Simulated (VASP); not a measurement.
# ThTe (P4_2/mmc) in VASP: notebook, part 3 of 3

VASP 6.6.1. Earlier steps stand in the parts before.

## Step 4: Relaxation of shape and atoms at fixed volume, LDA (35.96 Å³/atom)

This run uses another cell than the first one, of 35.96 Å³/atom.

INCAR reads:

```
PREC = Accurate
ENCUT = 500
EDIFF = 1E-7
ISMEAR = 0
SIGMA = 0.05
LREAL = F
LASPH = T
NELM = 200
ALGO = Normal
ISIF = 4
LWAVE = F
LCHARG = F
IBRION = 2
NSW = 60
EDIFFG = -0.01
GGA_COMPAT = F
NELMIN = 4
LMAXMIX = 6
```

KPOINTS reads:

```
regular mesh
0
Gamma
  8 8 4
```

POSCAR reads:

```
ThTe
1.0
    3.8342944526      0.0000000000      0.0000000000
    0.0000000000      3.8342944526      0.0000000000
    0.0000000000      0.0000000000      9.7829830630
Th Te
2 2
Direct
    0.0000000000      0.5000000000      0.0000000000
    0.5000000000      0.0000000000      0.5000000000
    0.0000000000      0.0000000000      0.2500000000
    0.0000000000      0.0000000000      0.7500000000
```

Potentials or basis: VASP PAW LDA potentials, release 64 (Th, Te).

Started as:

```sh
cat potpaw_LDA.64/Th/POTCAR potpaw_LDA.64/Te/POTCAR > POTCAR
mpirun -np 1 vasp_std > vasp.out
```

OUTCAR:

```text
PREC = Accurate
   ENCUT = 500
   EDIFF = 1E-7
   ISMEAR = 0
   LREAL = F
   LASPH = T
   NELM = 200
   ISIF = 4
   IBRION = 2
   NSW = 60
   EDIFFG = -0.01
   NELMIN = 4

 ion  position               nearest neighbor table
   1  0.000  0.500  0.000-   3 3.11   4 3.11   3 3.11   4 3.11
   2  0.500  0.000  0.500-   3 3.11   4 3.11   3 3.11   4 3.11
   3  0.000  0.000  0.250-   1 3.11   2 3.11   1 3.11   2 3.11
   4  0.000  0.000  0.750-   1 3.11   2 3.11   1 3.11   2 3.11

  LATTYP: Found a simple tetragonal cell.
 ALAT       =     3.8342944526
 C/A-ratio  =     2.5514428232

  Lattice vectors:

 A1 = (   3.8342944526,   0.0000000000,   0.0000000000)
 A2 = (   0.0000000000,   3.8342944526,   0.0000000000)
 A3 = (   0.0000000000,   0.0000000000,   9.7829830630)

Analysis of symmetry for initial positions (statically):
=====================================================================
 Subroutine PRICEL returns:
 Original cell was already a primitive cell.

 Routine SETGRP: Setting up the symmetry group for a
 simple tetragonal supercell.

 Subroutine GETGRP returns: Found 16 space group operations
 (whereof  8 operations were pure point group operations)
 out of a pool of 16 trial point group operations.

The static configuration has the point symmetry D_2h.
 The point group associated with its full space group is D_4h.

Analysis of symmetry for dynamics (positions and initial velocities):
=====================================================================
 Subroutine PRICEL returns:
 Original cell was already a primitive cell.

 Routine SETGRP: Setting up the symmetry group for a
 simple tetragonal supercell.

 Subroutine GETGRP returns: Found 16 space group operations
 (whereof  8 operations were pure point group operations)
 out of a pool of 16 trial point group operations.

The dynamic configuration has the point symmetry D_2h.
 The point group associated with its full space group is D_4h.

 Subroutine INISYM returns: Found 16 space group operations
 (whereof  8 operations are pure point group operations),
 and found     1 'primitive' translations

----------------------------------------------------------------------------------------

                                     Primitive cell

  volume of cell :     143.8276

  direct lattice vectors                    reciprocal lattice vectors
     3.834294453  0.000000000  0.000000000     0.260804175  0.000000000  0.000000000
     0.000000000  3.834294453  0.000000000     0.000000000  0.260804175  0.000000000
     0.000000000  0.000000000  9.782983063     0.000000000  0.000000000  0.102218310

  length of vectors
     3.834294453  3.834294453  9.782983063     0.260804175  0.260804175  0.102218310

  position of ions in fractional coordinates (direct lattice)
     0.000000000  0.500000000  0.000000000
     0.500000000  0.000000000  0.500000000
     0.000000000  0.000000000  0.250000000
[... 108 lines left out ...]
   IVDW    =     0    specifies the selected vdW correction
   LEPSILON=     F    determine dielectric tensor
   LRPA    =     F    only Hartree local field effects (RPA)
 conjugate gradient relaxation of ions
 non-spin polarized calculation
 Gauss-broadening in eV      SIGMA  =   0.05
  energy-cutoff  :      500.00
  volume of cell :      143.83
 maximum number of plane-waves:      3676
 NGX is ok and might be reduce to    28
   NGX = 13   NGY = 13   NGZ = 35

--------------------------------------- Ionic step        1  -------------------------------------------

 number of electron      36.0000003 magnetization

 Free energy of the ion-electron system (eV)
  ---------------------------------------------------
  ext. energy  EPLUGINS =         0.00000000
  ---------------------------------------------------
  free energy    TOTEN  =       -25.49442320 eV

  energy without entropy =      -25.48980782  energy(sigma->0) =      -25.49211551

------------------------ aborting loop because EDIFF is reached ----------------------------------------

  FORCE on cell =-STRESS in cart. coord.  units (eV):
  Direction    XX          YY          ZZ          XY          YZ          ZX
  --------------------------------------------------------------------------------------
  -------------------------------------------------------------------------------------
  Total       -0.8077595     -0.8077595     -1.5152819      0.0000000      0.0000000      0.0000000
  in kB       -8.9980920     -8.9980920    -16.8795862      0.0000000      0.0000000      0.0000000
  external PRESSURE =     -11.6252567 kB  Pullay stress =       0.0000000 kB

 VOLUME and BASIS-vectors are now :
 -----------------------------------------------------------------------------
  energy-cutoff  :      500.00
  volume of cell :      143.83
      direct lattice vectors                 reciprocal lattice vectors
     3.834294453  0.000000000  0.000000000     0.260804175  0.000000000  0.000000000
     0.000000000  3.834294453  0.000000000     0.000000000  0.260804175  0.000000000
     0.000000000  0.000000000  9.782983063     0.000000000  0.000000000  0.102218310

 POSITION                                       TOTAL-FORCE (eV/Angst)
 -----------------------------------------------------------------------------------
      0.00000      1.91715      0.00000        -0.000000      0.000000      0.000000
      1.91715      0.00000      4.89149        -0.000000      0.000000      0.000000
      0.00000      0.00000      2.44575         0.000000     -0.000000     -0.000000
      0.00000      0.00000      7.33724        -0.000000      0.000000      0.000000
 -----------------------------------------------------------------------------------
    total drift:                                0.000000     -0.000000      0.000000

  FREE ENERGIE OF THE ION-ELECTRON SYSTEM (eV)
  ---------------------------------------------------
  free  energy   TOTEN  =       -25.4944231977 eV

  energy  without entropy=      -25.4898078208  energy(sigma->0) =      -25.49211551

--------------------------------------- Ionic step        2  -------------------------------------------

 number of electron      36.0000002 magnetization

 Free energy of the ion-electron system (eV)
  ---------------------------------------------------
  ext. energy  EPLUGINS =         0.00000000
  ---------------------------------------------------
  free energy    TOTEN  =       -25.49656664 eV

  energy without entropy =      -25.49188231  energy(sigma->0) =      -25.49422447

 E-fermi :   6.0986     XC(G=0):  -9.7298

 val. band max:        6.0802045527   @ k =   0.5000   0.2500   0.0000
 cond. band min:       6.1202928080   @ k =   0.3750   0.2500   0.0000
 fundamental gap:      0.0400882553
 Fermi energy:         6.0986451967

 k-point     1 :       0.0000    0.0000    0.0000
  band No.  band energies     occupation
      1     -33.9667      2.00000
      2     -33.9656      2.00000
      3     -12.3464      2.00000
      4     -12.1073      2.00000
      5     -11.5763      2.00000
      6     -11.5763      2.00000
[... 589 lines left out ...]
     21       6.7990      0.00000
     22       7.1839      0.00000

 [... further k-points ...]
[... 5 lines left out ...]
  --------------------------------------------------------------------------------------
  -------------------------------------------------------------------------------------
  Total       -0.8002745     -0.8002745     -0.8477754     -0.0000000      0.0000000      0.0000000
  in kB       -8.9147128     -8.9147128     -9.4438514     -0.0000000      0.0000000      0.0000000
  external PRESSURE =      -9.0910923 kB  Pullay stress =       0.0000000 kB

 VOLUME and BASIS-vectors are now :
 -----------------------------------------------------------------------------
  energy-cutoff  :      500.00
  volume of cell :      143.83
      direct lattice vectors                 reciprocal lattice vectors
     3.845231876  0.000000000  0.000000000     0.260062340 -0.000000000  0.000000000
     0.000000000  3.845231876  0.000000000     0.000000000  0.260062340  0.000000000
     0.000000000  0.000000000  9.727408546     0.000000000  0.000000000  0.102802303

 POSITION                                       TOTAL-FORCE (eV/Angst)
 -----------------------------------------------------------------------------------
      3.84523      1.92262      0.00000         0.000000     -0.000000      0.000000
      1.92262      0.00000      4.86370         0.000000     -0.000000      0.000000
      0.00000      3.84523      2.43185         0.000000      0.000000      0.000000
      3.84523      0.00000      7.29556        -0.000000      0.000000      0.000000
 -----------------------------------------------------------------------------------
    total drift:                               -0.000000     -0.000000      0.000000

  FREE ENERGIE OF THE ION-ELECTRON SYSTEM (eV)
  ---------------------------------------------------
  free  energy   TOTEN  =       -25.4965666379 eV

  energy  without entropy=      -25.4918823076  energy(sigma->0) =      -25.49422447

 reached required accuracy - stopping structural energy minimisation
```

Wall time 6.1 min (1 thread of Intel Xeon 8259CL, shared host); peak memory 0.3 GiB.

Results:

- Free energy: -25.4966 eV
- Energy gained by relaxing: 0.5 meV/atom
- Ionic steps: 2
- Pressure after relaxing: -0.9 GPa
- Band gap on the k mesh: zero (bands 18 and 19 overlap by 1.24 eV)

The path:
```tsv
step	energy change (eV)	largest force (eV/Å)	pressure (GPa)	volume (Å³)
1	0.0000	0.0000	-1.16	143.83
2	-0.0021	0.0000	-0.91	143.83
```

Final structure:
```
Th Te
1.0
     3.84523    0.00000    0.00000
     0.00000    3.84523    0.00000
     0.00000    0.00000    9.72741
Th Te
2 2
Direct
  0.00000 0.50000 0.00000
  0.50000 0.00000 0.50000
  0.00000 0.00000 0.25000
  0.00000 0.00000 0.75000
```

Levels at points of the mesh, in eV from the Fermi level:
```tsv
k point	band 16	band 17	band 18	band 19	band 20	band 21
(0.00, 0.00, 0.00)	-1.46	-1.29	-1.04	-1.04	0.03	0.72
(0.50, 0.00, 0.00)	-0.92	-0.87	-0.02	0.80	0.89	0.97
(0.50, 0.50, 0.00)	-1.88	-0.98	-0.98	-0.77	0.72	0.90
(0.00, 0.00, 0.50)	-1.53	-1.25	-1.25	-0.54	-0.54	1.07
(0.50, 0.00, 0.50)	-0.94	-0.72	-0.40	0.17	0.85	0.96
(0.50, 0.50, 0.50)	-3.09	-0.31	-0.31	-0.25	-0.25	1.14
```

Caveat: spin-orbit coupling is left out, which moves the levels of the heavy elements.

## Step 5: Relaxation of shape and atoms at fixed volume, LDA (36.66 Å³/atom)

This run uses another cell than the first one, of 36.66 Å³/atom.

INCAR reads:

```
  PREC = Accurate
  ENCUT = 500
  EDIFF = 1E-7
  ISMEAR = 0
  SIGMA = 0.05
  LREAL = F
  LASPH = T
  NELM = 200
  ALGO = Normal
  ISIF = 4
  LWAVE = F
  LCHARG = F
  IBRION = 2
  NSW = 60
  EDIFFG = -0.01
  GGA_COMPAT = F
  NELMIN = 4
  LMAXMIX = 6
```

KPOINTS is that of step 4.

POSCAR reads:

```
ThTe
1.0
    3.8723969644      0.0000000000      0.0000000000
    0.0000000000      3.8723969644      0.0000000000
    0.0000000000      0.0000000000      9.7794774509
Th Te
2 2
Direct
    0.0000000000      0.5000000000      0.0000000000
    0.5000000000      0.0000000000      0.5000000000
    0.0000000000      0.0000000000      0.2500000000
    0.0000000000      0.0000000000      0.7500000000
```

Started as:

```sh
cat potpaw_LDA.64/Th/POTCAR potpaw_LDA.64/Te/POTCAR > POTCAR
mpirun -np 1 vasp_std > vasp.out
```

Run time: 8 min. Hardware: 1 thread of Intel Xeon 8259CL, shared host; peak memory 0.3 GiB.

It converged, with:

* Free energy: -25.4736 eV
* Energy gained by relaxing: 0.5 meV/atom
* Ionic steps: 3
* Pressure after relaxing: -1.7 GPa
* Band gap on the k mesh: zero (bands 18 and 19 overlap by 1.31 eV)

The path:
| step | energy change (eV) | largest force (eV/Å) | pressure (GPa) | volume (Å³) |
| --- | --- | --- | --- | --- |
| 1 | 0.0000 | 0.0000 | -1.99 | 146.65 |
| 2 | -0.0020 | 0.0000 | -1.76 | 146.65 |
| 3 | -0.0021 | 0.0000 | -1.73 | 146.65 |

Final structure:
```yaml
crystal:
  lattice:
    - [3.88421, 0.00000, 0.00000]
    - [0.00000, 3.88421, 0.00000]
    - [0.00000, 0.00000, 9.72011]
  atoms:
    - { symbol: Th, position: [0.00000, 0.50000, 0.00000] }
    - { symbol: Th, position: [0.50000, 0.00000, 0.50000] }
    - { symbol: Te, position: [0.00000, 0.00000, 0.25000] }
    - { symbol: Te, position: [0.00000, 0.00000, 0.75000] }
```

Levels at points of the mesh, in eV from the Fermi level:
| k point | band 15 | band 16 | band 17 | band 18 | band 19 | band 20 | band 21 | band 22 |
| --- | --- | --- | --- | --- | --- | --- | --- | --- |
| (0.00, 0.00, 0.00) | -1.94 | -1.43 | -1.28 | -1.12 | -1.12 | 0.06 | 0.69 | 1.02 |
| (0.50, 0.00, 0.00) | -1.44 | -0.97 | -0.92 | -0.02 | 0.78 | 0.86 | 0.95 | 1.19 |
| (0.50, 0.50, 0.00) | -2.95 | -1.94 | -0.93 | -0.93 | -0.75 | 0.73 | 0.88 | 1.24 |
| (0.00, 0.00, 0.50) | -1.51 | -1.51 | -1.32 | -1.32 | -0.52 | -0.52 | 1.04 | 1.04 |
| (0.50, 0.00, 0.50) | -1.54 | -0.94 | -0.81 | -0.38 | 0.20 | 0.82 | 0.94 | 1.18 |
| (0.50, 0.50, 0.50) | -3.10 | -3.10 | -0.30 | -0.30 | -0.21 | -0.21 | 1.11 | 1.11 |

Caveat: spin-orbit coupling is left out, which moves the levels of the heavy elements.

## Step 6: Summary

| cell | gap on the mesh (eV) | pressure (GPa) | relaxed volume (Å³/atom) |
| --- | --- | --- | --- |
| relaxed from a = 3.816, b = 3.816, c = 9.731 Å, 4 atoms | none | -0.2 | 35.43 |
| relaxed from a = 3.824, b = 3.824, c = 9.714 Å, 4 atoms | none | -0.3 | 35.51 |
| relaxed from a = 3.834, b = 3.834, c = 9.783 Å, 4 atoms | none | -0.9 | - |
| relaxed from a = 3.872, b = 3.872, c = 9.779 Å, 4 atoms | none | -1.7 | - |

Alike in all rows: task relaxation of shape and atoms at fixed volume; level LDA; potentials or basis VASP PAW LDA potentials, release 64 (Th, Te); no spin polarisation; k mesh 8 × 8 × 4; cutoff (eV) 500; smearing gaussian 0.05 eV.

Caveats: spin-orbit coupling is left out, which moves the levels of the heavy elements.

Total energies depend on the potentials used, so only differences within one code and one set of settings carry meaning.

The gap in the log of VASP goes by the Fermi energy; the results here count the filled bands.